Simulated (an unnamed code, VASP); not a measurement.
Two plane-wave programs on BaTiO3

POSCAR

```
BaTiO3
1.0
    3.9940382582      0.0000000000      0.0000000000
    0.0000000000      3.9940382582      0.0000000000
    0.0000000000      0.0000000000      3.7543959627
Ba Ti O
1 1 3
Direct
    0.5000000000      0.5000000000      0.5000000000
    0.0000000000      0.0000000000      0.0000000000
    0.5000000000      0.0000000000      0.0000000000
    0.0000000000      0.5000000000      0.0000000000
    0.0000000000      0.0000000000      0.5000000000
```

Contents of INCAR.step1:

```
PREC     = Accurate       # precision mode
ENCUT    = 520            # plane-wave cutoff, eV
ISMEAR   = 0              # smearing method
SIGMA    = 0.05           # smearing width, eV
LREAL    = F              # projectors in reciprocal space
LASPH    = T              # aspherical terms in the spheres
NELM     = 80             # most SCF steps
NBANDS   = 28             # bands
GGA      = PE             # functional
ALGO     = Normal         # electronic algorithm
EDIFF    = 1E-4           # SCF threshold, eV
LWAVE    = T              # write WAVECAR
LCHARG   = F              # write CHGCAR
```

File INCAR.step2:

```
PREC     = Accurate       # precision mode
ENCUT    = 520            # plane-wave cutoff, eV
EDIFF    = 1E-6           # SCF threshold, eV
ISMEAR   = 0              # smearing method
SIGMA    = 0.05           # smearing width, eV
LREAL    = F              # projectors in reciprocal space
LASPH    = T              # aspherical terms in the spheres
NELM     = 80             # most SCF steps
ALGO     = Normal         # electronic algorithm
ISIF     = 2              # what is computed and relaxed
LWAVE    = F              # write WAVECAR
LCHARG   = T              # write CHGCAR
METAGGA  = R2SCAN         # meta-GGA
LMIXTAU  = T            
LELF     = T              # ELF
LVHAR    = T            
NBANDS   = 28             # bands
ISTART   = 1
```

KPOINTS

```
Automatic mesh
0
Gamma
  8 8 8
```

Input for the unnamed code:

```yaml
crystal:
  lattice:
    - [3.9940382582, 0.0, 0.0]
    - [0.0, 3.9940382582, 0.0]
    - [0.0, 0.0, 3.7543959627]
  atoms:
    - { symbol: Ba, position: [0.5, 0.5, 0.5] }
    - { symbol: Ti, position: [0.0, 0.0, 0.0] }
    - { symbol: O, position: [0.5, 0.0, 0.0] }
    - { symbol: O, position: [0.0, 0.5, 0.0] }
    - { symbol: O, position: [0.0, 0.0, 0.5] }
basis:
  ecutwfc: 500
kpoints:
  mp_grid: { grid: [8, 8, 8] }
hamiltonian:
  xc: r2scan
scf:
  occupations: { method: gaussian, width: 0.05 }
output:
  forces: true
  stress: true
  eigenvalues: true
```

Change from the starting cell: strain -0.0600 x Voigt [0, 0, 1, 0, 0, 0], atoms carried along.

Alike in both runs: task single point; functional r2SCAN; k mesh 8 × 8 × 8; occupations gaussian, width 0.05 eV; no spin polarisation.

|  | VASP | unnamed code |
| --- | --- | --- |
| version | VASP 6.6.1 | unnamed code |
| potentials or method | VASP PAW PBE potentials, release 64 (Ba_sv, Ti_sv, O) | scalar-relativistic, plane waves, PAW |
| plane-wave cutoff (eV) | 520 | 500 |
| valence electrons in the cell | 40 | 40 |

```tsv
	VASP	unnamed code	unnamed code less VASP
gap on the k mesh at the Fermi level (eV)	2.13	2.16	+0.032
least direct gap on the mesh (eV)	2.23	2.22	-0.009
pressure (GPa)	16.5	14.0	-2.53
traceless stress, the component that is largest in VASP (GPa)	12.26	11.90	-0.365
```

VASP's potentials were made for PBE, not for r2SCAN.

Spin-orbit coupling is off throughout.

Time and hardware:

- unnamed code: 21 s of wall time on 1 thread of an AMD EPYC (Zen 3), started by `dft run input.yaml --threads 1 --pin off --max-ram 2560MiB --backend cpu --events-out ev --progress --plain --runs-dir out`.

Each time is that of a single run on a host shared with other jobs, which can slow it. A time includes anything else that the run computed. The unnamed code was a development build. These times show the scale of the cost.
